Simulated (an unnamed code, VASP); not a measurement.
Al24N23: VASP beside the unnamed code

```
Al N
1.0
    -4.66950    2.69594    4.98100
     4.66950   -2.69594    4.98100
     4.66950    8.08781   -4.98100
Al N
24 23
Direct
  0.16155 0.01017 0.16645
  0.66622 0.49746 0.16691
  0.49741 0.82904 0.33280
  0.99971 0.33437 0.33431
  0.83400 0.66800 0.50136
  0.33387 0.16689 0.49839
  0.16684 0.50017 0.66693
  0.66678 0.00001 0.66669
  0.49918 0.33337 0.83237
  0.00215 0.83546 0.83518
  0.83192 0.16693 0.99941
  0.33129 0.66300 0.00077
  0.24047 0.40788 0.16634
  0.74502 0.91505 0.16688
  0.58515 0.24052 0.32354
  0.08173 0.75238 0.33319
  0.91863 0.08270 0.50167
  0.41676 0.58171 0.49899
  0.25305 0.91781 0.66968
  0.75003 0.41496 0.66400
  0.58339 0.74807 0.83209
  0.08432 0.24956 0.83454
  0.91486 0.58598 0.00018
  0.42760 0.08440 0.01078
  0.85560 0.69065 0.16678
  0.69234 0.01747 0.33604
  0.18941 0.52714 0.33469
  0.02735 0.85878 0.50264
  0.52403 0.35357 0.49310
  0.35830 0.68986 0.66619
  0.85886 0.19044 0.66732
  0.69094 0.52302 0.83091
  0.19753 0.02732 0.84032
  0.02064 0.35943 0.99849
  0.52280 0.84882 0.99792
  0.43651 0.59826 0.16676
  0.93146 0.10799 0.16692
  0.77622 0.44356 0.33525
  0.27357 0.94317 0.33029
  0.10803 0.27428 0.50011
  0.60697 0.77374 0.50062
  0.44108 0.10804 0.66570
  0.94209 0.60915 0.66798
  0.77455 0.94104 0.83361
  0.27305 0.43994 0.83297
  0.10976 0.77921 0.00304
  0.60730 0.27508 0.99866
```

Alike in both runs: functional PBE; k mesh 2 × 2 × 2; occupations gaussian, width 0.05 eV; collinear spin.

The unnamed code relaxed the structure, and its values are those at the end. VASP's run is a single point on that final structure, the one shown.

|  | VASP | unnamed code |
| --- | --- | --- |
| version | VASP 6.6.1 | unnamed code |
| potentials or method | VASP PAW PBE potentials, release 64 (Al, N) | scalar-relativistic, plane waves, PAW |
| plane-wave cutoff (eV) | 520 | 420 |
| valence electrons in the cell | 187 | 187 |

|  | VASP | unnamed code | unnamed code less VASP |
| --- | --- | --- | --- |
| rms of the force components (eV/Å) | 0.005 | 0.005 | -0.0004 |
| net moment per atom (μB) | 0.02 | 0.02 | 0.000 |
| size of the moment on the site where the two differ most (μB) | 0.05 | 0.02 | -0.023 |

Site moments also hang on the region over which each program counts them. The functional is the same, so the differences come from potentials, cutoffs and numerics.

The k mesh is coarse, so the values compare programs but aren't converged.

Cost of the runs:

- unnamed code: 204 s of wall time on 4 threads of an Intel Xeon Platinum 8259CL (Skylake/Cascade Lake), started by `dft run input.yaml --threads 4 --pin off --max-ram 10240MiB --backend cpu --events-out ev --progress --plain --runs-dir out`.

Each time is that of a single run on a shared host, so it is rough. The unnamed code's time covers its whole relaxation, of 10 steps. The unnamed code was a development build. These times show the scale of the cost.
